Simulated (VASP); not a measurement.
# Se (P3_121) in VASP: a series of runs

The runs below take Se through single point, with PBEsol+D3(BJ).

Everything below comes from runs of VASP 6.6.1. Logs are shortened: lines on timing, memory, paths and dates and some standing lists are left out, and cuts for length are marked.

### 1 The cell of the first run

It takes space group P3_121 (No. 152, trigonal). The conventional cell has a = 3.803 Å, b = 3.803 Å, c = 5.366 Å, α = 90.00°, β = 90.00°, γ = 120.00°. Within 3.5 Å of Se (site symmetry 2) lie 6 Se at 2.68 to 2.91 Å.

### 2 Single point, PBEsol+D3(BJ)

Contents of INCAR:

```
PREC = Accurate
ENCUT = 520
EDIFF = 1E-7
ISMEAR = 0
SIGMA = 0.03
LREAL = F
LASPH = T
NELM = 100
ALGO = Normal
ISIF = 2
LWAVE = F
LCHARG = F
GGA = PS
IVDW = 12
NBANDS = 16
```

Contents of KPOINTS:

```
regular mesh
0
Gamma
  12 12 8
```

Contents of POSCAR:

```
Se
1.0
    3.8027789001      0.0000000000      0.0000000000
   -1.9013894501      3.2933031325      0.0000000000
    0.0000000000      0.0000000000      5.3657210281
Se
3
Direct
    0.3039804700      0.0000000000      0.3333333333
    0.0000000000      0.3039804700      0.6666666667
    0.6960195300      0.6960195300      0.0000000000
```

Potentials or basis: VASP PAW PBE potentials, release 64 (Se).

Launch:

```sh
cat potpaw_PBE.64/Se/POTCAR > POTCAR
mpirun -np 1 vasp_std > vasp.out
```

OUTCAR:

```text
PREC = Accurate
   ENCUT = 520
   EDIFF = 1E-7
   ISMEAR = 0
   LREAL = F
   LASPH = T
   NELM = 100
   ISIF = 2
   GGA = PS
   IVDW = 12
 IVDW          = 12

 ion  position               nearest neighbor table
   1  0.304  0.000  0.333-   3 2.68   2 2.68
   2  0.000  0.304  0.667-   3 2.68   1 2.68
   3  0.696  0.696  0.000-   1 2.68   2 2.68

  LATTYP: Found a hexagonal cell.
 ALAT       =     3.8027789001
 C/A-ratio  =     1.4110000000

  Lattice vectors:

 A1 = (   3.8027789001,   0.0000000000,   0.0000000000)
 A2 = (  -1.9013894501,   3.2933031325,   0.0000000000)
 A3 = (   0.0000000000,   0.0000000000,   5.3657210281)

Analysis of symmetry for initial positions (statically):
=====================================================================
 Subroutine PRICEL returns:
 Original cell was already a primitive cell.

 Routine SETGRP: Setting up the symmetry group for a
 hexagonal supercell.

 Subroutine GETGRP returns: Found  6 space group operations
 (whereof  2 operations were pure point group operations)
 out of a pool of 24 trial point group operations.

The static configuration has the point symmetry C_2 .
 The point group associated with its full space group is D_3 .

Analysis of symmetry for dynamics (positions and initial velocities):
=====================================================================
 Subroutine PRICEL returns:
 Original cell was already a primitive cell.

 Routine SETGRP: Setting up the symmetry group for a
 hexagonal supercell.

 Subroutine GETGRP returns: Found  6 space group operations
 (whereof  2 operations were pure point group operations)
 out of a pool of 24 trial point group operations.

The dynamic configuration has the point symmetry C_2 .
 The point group associated with its full space group is D_3 .

 Subroutine INISYM returns: Found  6 space group operations
 (whereof  2 operations are pure point group operations),
 and found     1 'primitive' translations

----------------------------------------------------------------------------------------

                                     Primitive cell

  volume of cell :      67.1987

  direct lattice vectors                    reciprocal lattice vectors
     3.802778900  0.000000000  0.000000000     0.262965591  0.151823255  0.000000000
    -1.901389450  3.293303133  0.000000000     0.000000000  0.303646509  0.000000000
     0.000000000  0.000000000  5.365721028     0.000000000  0.000000000  0.186368243

  length of vectors
     3.802778900  3.802778900  5.365721028     0.303646509  0.303646509  0.186368243

  position of ions in fractional coordinates (direct lattice)
     0.303980470  0.000000000  0.333333333
     0.000000000  0.303980470  0.666666667
     0.696019530  0.696019530  0.000000000

  ion indices of the primitive-cell ions
   primitive index   ion index
                 1           1
                 2           2
                 3           3

----------------------------------------------------------------------------------------

 KPOINTS: regular mesh

Automatic generation of k-mesh.
 Grid dimensions read from file:
 generate k-points for:   12   12    8

 Generating k-lattice:

  Cartesian coordinates                     Fractional coordinates (reciprocal lattice)
     0.021913799  0.012651938  0.000000000     0.083333333 -0.000000000  0.000000000
     0.000000000  0.025303876  0.000000000     0.000000000  0.083333333  0.000000000
     0.000000000  0.000000000  0.023296030     0.000000000  0.000000000  0.125000000

  Length of vectors
     0.025303876  0.025303876  0.023296030

  Shift w.r.t. Gamma in fractional coordinates (k-lattice)
     0.000000000  0.000000000  0.000000000

 Subroutine IBZKPT returns following result:
 ===========================================

 Found    131 irreducible k-points:

 Following reciprocal coordinates:
            Coordinates               Weight
  0.000000  0.000000  0.000000      1.000000
  0.083333 -0.000000  0.000000      6.000000
  0.166667 -0.000000  0.000000      6.000000
  0.250000 -0.000000  0.000000      6.000000
  0.333333 -0.000000  0.000000      6.000000
  0.416667 -0.000000  0.000000      6.000000
[... 16 lines left out ...]
  0.166667 -0.000000  0.125000      6.000000
  0.000000  0.166667  0.125000      6.000000
 [... further k-points ...]
   k-points           NKPTS =    131   k-points in BZ     NKDIM =    131   number of bands    NBANDS=     16
   number of dos      NEDOS =    301   number of ions     NIONS =      3
   total plane-waves  NPLWV =  31360
   dimension x,y,z NGX =    28 NGY =   28 NGZ =   40
   dimension x,y,z NGXF=    56 NGYF=   56 NGZF=   80
   ions per type =               3
   NGX,Y,Z   is equivalent  to a cutoff of  12.24, 12.24, 12.39 a.u.
   NGXF,Y,Z  is equivalent  to a cutoff of  24.48, 24.48, 24.79 a.u.
 SYSTEM =  unknown system
   PREC   = accura    normal or accurate (medium, high low for compatibility)
   ISTART =      0    job   : 0-new  1-cont  2-samecut
   ICHARG =      2    charge: 1-file 2-atom 10-const
   ISPIN  =      1    spin polarized calculation?
   LNONCOLLINEAR =      F non collinear calculations
   LSORBIT =      F    spin-orbit coupling
   LASPH  =      T    aspherical Exc in radial PAW
   ENCUT  =  520.0 eV  38.22 Ry    6.18 a.u.   7.07  7.07  9.98*2*pi/ulx,y,z
   NELM   =    100;   NELMIN=  2; NELMDL= -5     # of ELM steps
   EDIFF  = 0.1E-06   stopping-criterion for ELM
   LREAL  =      F    real-space projection
   EDIFFG = 0.1E-05   stopping-criterion for IOM
   NSW    =      0    number of steps for IOM
   IBRION =     -1    ionic relax: 0-MD 1-quasi-New 2-CG
   NFREE  =      0    steps in history (QN), initial steepest desc. (CG)
   ISIF   =      2    stress and relaxation
   ISYM   =      2    0-nonsym 1-usesym 2-fastsym
   POTIM  = 0.5000    time-step for ionic-motion
   TEBEG  =    0.0;   TEEND  =   0.0 temperature during run
   PSTRESS=    0.0 pullay stress
   NELECT =      18.0000    total number of electrons
   NUPDOWN=      -1.0000    fix difference up-down
   EMIN   =  10.00;   EMAX   =-10.00  energy-range for DOS
   EFERMI =   0.00;   METHOD = LEGACY
   ISMEAR =     0;   SIGMA  =   0.03  broadening in eV -4-tet -1-fermi 0-gaus
   EFERMI_NEDOS =   21; number of points for ismear=-14 and -15
   IALGO  =     38    algorithm
   IMIX   =      4    mixing-type and parameters
     AMIX     =   0.40;   BMIX     =  1.00
     AMIX_MAG =   1.60;   BMIX_MAG =  1.00
  volume/ion in A,a.u.               =      22.40       151.16
  Fermi-wavevector in a.u.,A,eV,Ry     =   1.055307  1.994241 15.152432  1.113672
  Thomas-Fermi vector in A             =   2.190500
   LORBIT       =      0    0 simple, 1 ext, 2 COOP (PROOUT), +10 PAW based schemes
   GGA     = PS    functional components
   LHFCALC =     F    Hartree Fock is set to
   AEXX    =    0.0000 exact exchange contribution
   IVDW    =    12    specifies the selected vdW correction
   LEPSILON=     F    determine dielectric tensor
   LRPA    =     F    only Hartree local field effects (RPA)
 non-spin polarized calculation
 Gauss-broadening in eV      SIGMA  =   0.03
  energy-cutoff  :      520.00
  volume of cell :       67.20
 maximum number of plane-waves:      1830
   NGX = 15   NGY = 15   NGZ = 19

 number of electron      17.9999997 magnetization

 Free energy of the ion-electron system (eV)
  ---------------------------------------------------
  ext. energy  EPLUGINS =         0.00000000
  ---------------------------------------------------
  free energy    TOTEN  =       -11.30573231 eV

  energy without entropy =      -11.30566828  energy(sigma->0) =      -11.30570030

 E-fermi :   4.6439     XC(G=0): -10.1272

 val. band max:        4.6436061144   @ k =   0.3333   0.3333   0.5000
 cond. band min:       4.6877061639   @ k =   0.0000   0.0000   0.5000
 fundamental gap:      0.0441000495
 Fermi energy:         4.6438737671

 k-point     1 :       0.0000    0.0000    0.0000
  band No.  band energies     occupation
      1     -11.4707      2.00000
      2      -7.6559      2.00000
      3      -7.6559      2.00000
      4       1.8211      2.00000
      5       1.9354      2.00000
      6       1.9354      2.00000
[... 8 lines left out ...]
     15      12.3711      0.00000
     16      12.5453      0.00000

 k-point     2 :       0.0833   -0.0000    0.0000
  band No.  band energies     occupation
      1     -11.3999      2.00000
      2      -7.6540      2.00000
      3      -7.6363      2.00000
      4       0.9391      2.00000
      5       1.3930      2.00000
      6       1.7259      2.00000
[... 8 lines left out ...]
     15      12.5517      0.00000
     16      12.7314      0.00000

 k-point     3 :       0.1667   -0.0000    0.0000
  band No.  band energies     occupation
      1     -11.1903      2.00000
      2      -7.6786      2.00000
      3      -7.5759      2.00000
      4      -0.0809      2.00000
      5       0.7027      2.00000
      6       1.2612      2.00000
[... 8 lines left out ...]
     15      12.7162      0.00000
     16      13.3251      0.00000

 k-point     4 :       0.2500   -0.0000    0.0000
  band No.  band energies     occupation
      1     -10.8509      2.00000
      2      -7.8005      2.00000
      3      -7.4814      2.00000
      4      -0.8078      2.00000
      5       0.0796      2.00000
      6       0.8278      2.00000
[... 8 lines left out ...]
     15      13.2364      0.00000
     16      14.1560      0.00000
[... 324 lines left out ...]
 k-point    22 :       0.0000    0.0833    0.1250
  band No.  band energies     occupation
      1     -11.3348      2.00000
      2      -8.4399      2.00000
      3      -6.8395      2.00000
      4       0.9772      2.00000
      5       1.1618      2.00000
      6       1.7027      2.00000
[... 8 lines left out ...]
     15      12.1524      0.00000
     16      12.7144      0.00000

 k-point    23 :       0.1667   -0.0000    0.1250
  band No.  band energies     occupation
      1     -11.1293      2.00000
      2      -8.3252      2.00000
      3      -6.9629      2.00000
      4       0.0164      2.00000
      5       1.0892      2.00000
      6       1.3757      2.00000
[... 8 lines left out ...]
     15      12.2624      0.00000
     16      12.7338      0.00000

 k-point    24 :       0.0000    0.1667    0.1250
  band No.  band energies     occupation
      1     -11.1250      2.00000
      2      -8.3857      2.00000
      3      -6.8654      2.00000
      4      -0.0251      2.00000
      5       0.3883      2.00000
      6       1.2428      2.00000
[... 8 lines left out ...]
     15      12.7922      0.00000
     16      13.4901      0.00000

 [... further k-points ...]

------------------------ aborting loop because EDIFF is reached ----------------------------------------

 Edisp (eV)   -1.00573

 E8    (eV) :    -0.6343

  FORCE on cell =-STRESS in cart. coord.  units (eV):
  Direction    XX          YY          ZZ          XY          YZ          ZX
  --------------------------------------------------------------------------------------
  -------------------------------------------------------------------------------------
  Total      -1.73253    -1.73253    -3.09128     0.00000     0.00000     0.00000
  in kB     -41.30768   -41.30768   -73.70353     0.00000     0.00000     0.00000
  external pressure =      -52.11 kB  Pullay stress =        0.00 kB

 VOLUME and BASIS-vectors are now :
 -----------------------------------------------------------------------------
  energy-cutoff  :      520.00
  volume of cell :       67.20
      direct lattice vectors                 reciprocal lattice vectors
     3.802778900  0.000000000  0.000000000     0.262965591  0.151823255  0.000000000
    -1.901389450  3.293303133  0.000000000     0.000000000  0.303646509  0.000000000
     0.000000000  0.000000000  5.365721028     0.000000000  0.000000000  0.186368243

 POSITION                                       TOTAL-FORCE (eV/Angst)
 -----------------------------------------------------------------------------------
      1.15597      0.00000      1.78857        -0.546054     -0.000000     -0.000000
     -0.57799      1.00110      3.57715         0.273027     -0.472896      0.000000
      1.32340      2.29220      0.00000         0.273027      0.472896      0.000000
 -----------------------------------------------------------------------------------
    total drift:                                0.000000      0.000000      0.000000

  FREE ENERGIE OF THE ION-ELECTRON SYSTEM (eV)
  ---------------------------------------------------
  free  energy   TOTEN  =       -12.3114615040 eV

  energy  without entropy=      -12.3113974700  energy(sigma->0) =      -12.31142949
```

Wall time 39 s (1 thread of Intel Xeon 6975P-C (Granite Rapids), shared host); peak memory 0.26 GiB.

Results:

```yaml
Free_energy: -12.3115 eV
Pressure: -5.2 GPa
Largest_force: 0.546 eV/Å
Band_gap_on_the_k_mesh: zero (filled and empty bands touch)
Dispersion_energy_per_atom: -0.335 eV
```

Forces in eV/Å, atoms in the order of the input:
```
Se  -0.546  0.000  0.000
Se   0.273 -0.473  0.000
Se   0.273  0.473  0.000
```

Caveat: the cell stands under tension; the PAW data sets were made with another functional, which shifts forces and pressure a little.

(Continued in part 2 of 2.)

The gap in the log of VASP goes by the Fermi energy; the results here count the filled bands.